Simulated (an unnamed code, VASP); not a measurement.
# TiS2 in VASP and in the unnamed code

The input INCAR:

```
SYSTEM = TiS2
PREC = Accurate
ENCUT = 400
EDIFF = 1E-6
ISMEAR = 0
SIGMA = 0.05
LREAL = .False.
LASPH = .True.
NELM = 120
ALGO = Normal
ISIF = 2
LWAVE = .False.
LCHARG = .False.
LDIPOL = .True.
IDIPOL = 3
DIPOL = 0.5 0.5 0.500
GGA = PE
IVDW = 12
NBANDS = 19
GGA_COMPAT = .False.
NELMDL = -8
```

Contents of KPOINTS:

```
Automatic mesh
0
Gamma
  30 30 1
  0 0 0
```

File POSCAR:

```
TiS2
1.0
    3.3066165974      0.0000000000      0.0000000000
   -1.6533082987      2.8636139739      0.0000000000
    0.0000000000      0.0000000000     20.0239717748
Ti S
1 2
Direct
    0.0000000000      0.0000000000      0.5000000028
    0.3333333333      0.6666666667      0.5755087904
    0.3333333333      0.6666666667      0.4244912096
```

Input for the unnamed code:

```yaml
crystal:
  lattice:
    - [3.3066165974, 0.0, 0.0]
    - [-1.6533082987, 2.8636139739, 0.0]
    - [0.0, 0.0, 20.0239717748]
  atoms:
    - { symbol: Ti, position: [0.0, 0.0, 0.5000000028] }
    - { symbol: S, position: [0.3333333333, 0.6666666667, 0.5755087904] }
    - { symbol: S, position: [0.3333333333, 0.6666666667, 0.4244912096] }
basis:
  ecutwfc: 420
  fft_grid_basis: typed
kpoints:
  mp_grid: { grid: [30, 30, 1] }
hamiltonian:
  xc: pbe
  dispersion: d3bj
scf:
  occupations: { method: gaussian, width: 0.05 }
output:
  forces: true
  eigenvalues: true
  band_densities:
    - { e_range: [-2.4, -1.6] }
    - { e_range: [-1.6, -1.0] }
    - { e_range: [-1.0, -0.65] }
    - { e_range: [-0.65, 0.0] }
    - { e_range: [0.0, 0.65] }
    - { e_range: [0.65, 1.0] }
    - { e_range: [1.0, 1.6] }
    - { e_range: [1.6, 2.2] }
  band_residual_tolerance: 1.0e-05
  write_potential: true
  elf: true
  write_density: true
  volumetric_format: npy
efield:
  axis: 3
  dipole_correction: true
  ramp_width: 0.04
checkpoint:
  read: start.run
  write: ck
  compress: false
  write_wavefunctions: false
  write_every: 100000
```

Alike in both runs: task single point; functional PBE; dispersion D3(BJ); k mesh 30 × 30 × 1; occupations gaussian, width 0.05 eV; no spin polarisation.

```csv
,VASP,unnamed code
version,VASP 6.6.1,unnamed code
potentials or method,"VASP PAW PBE potentials, release 64 (Ti_sv, S)","scalar-relativistic, plane waves, PAW"
plane-wave cutoff (eV),400,420
valence electrons in the cell,24,24
```

```tsv
	VASP	unnamed code	unnamed code less VASP
gap on the k mesh at the Fermi level (eV)	0.74	0.74	-0.004
rms of the force components (eV/Å)	0.005	0.009	+0.0041
```

Atom by atom the forces differ by 0.004 eV/Å (rms over components).

Time and hardware:

|  | VASP | unnamed code |
| --- | --- | --- |
| wall time | not given | 45 s |
| run on | 1 core | 1 thread |
| processor | Intel Xeon 8259CL | Intel Xeon Platinum 8259CL (Skylake/Cascade Lake) |
| launch command | `mpirun -np 1 vasp_std > vasp.out` | `dft run input.yaml --threads 1 --pin off --max-ram 2211MiB --backend cpu --events-out ev --progress --plain --runs-dir out` |

Each time is that of a single run on a shared host, so it is rough. A run may also have computed things that aren't shown. The unnamed code was a development build. These times show the scale of the cost.
